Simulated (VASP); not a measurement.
Wanted: the native input for a VASP 6.6.1 run.

- Task: relaxation of cell and atoms
- Functional: PBE
- Potentials or basis: VASP PAW PBE potentials, release 64 (P, N)
- Cutoff: 600 eV
- k mesh: 12 × 12 × 12
- Occupations: gaussian, width 0.02 eV
- Spin: no spin polarisation
- Dipole correction: no
- Further INCAR settings: ALGO = Normal; EDIFF = 1e-07; IBRION = 2; EDIFFG = -0.01; NSW = 100; ISIF = 3

The structure of PN lies in POSCAR:

```
PN
1.0
   -1.3520713740      6.6362208118      2.0835425024
    1.3520713740     -6.6362208118      2.0835425024
    1.3520713740      6.6362208118     -2.0835425024
P N
2 2
Direct
    0.2458983983      0.5676208043      0.6782775941
    0.8893432102      0.5676208043      0.3217224059
    0.0883467788      0.3010958132      0.7872509655
    0.5138448477      0.3010958132      0.2127490345
```

The cell was generated, and may not be a known phase.

The input as run:

INCAR

```
PREC = Accurate
ENCUT = 600
EDIFF = 1E-7
ISMEAR = 0
SIGMA = 0.02
LREAL = F
LASPH = T
NELM = 120
ALGO = Normal
ISIF = 3
LWAVE = F
LCHARG = F
GGA = PE
IBRION = 2
NSW = 100
EDIFFG = -0.01
GGA_COMPAT = F
NELMIN = 4
```

KPOINTS

```
Automatic mesh
0
Gamma
  12 12 12
```

Potentials or basis: VASP PAW PBE potentials, release 64 (P, N).

Launch:

```bash
$ cat potpaw_PBE.64/P/POTCAR potpaw_PBE.64/N/POTCAR > POTCAR
$ mpirun -np 1 vasp_std > vasp.out
```

It gave:

| Item | Value |
| --- | --- |
| Relaxed volume | 18.57 Å³/atom |
| Relaxed cell | a = 7.069 Å, b = 7.069 Å, c = 7.069 Å, α = 157.97°, β = 41.04°, γ = 145.83° |
| Space group after relaxing (to 0.1 Å) | Imm2 (No. 44) |
| Energy gained by relaxing | 0.3 meV/atom |
| Ionic steps | 7 |
| Pressure after relaxing | 0.0 GPa |
| Largest force after relaxing | 0.007 eV/Å |
| Band gap on the k mesh | 1.49 eV (least direct gap 2.15 eV) |

It took 30 min on 1 thread of Intel(R) Xeon(R) 6975P-C (Granite Rapids) (shared host), peak memory 0.74 GiB.
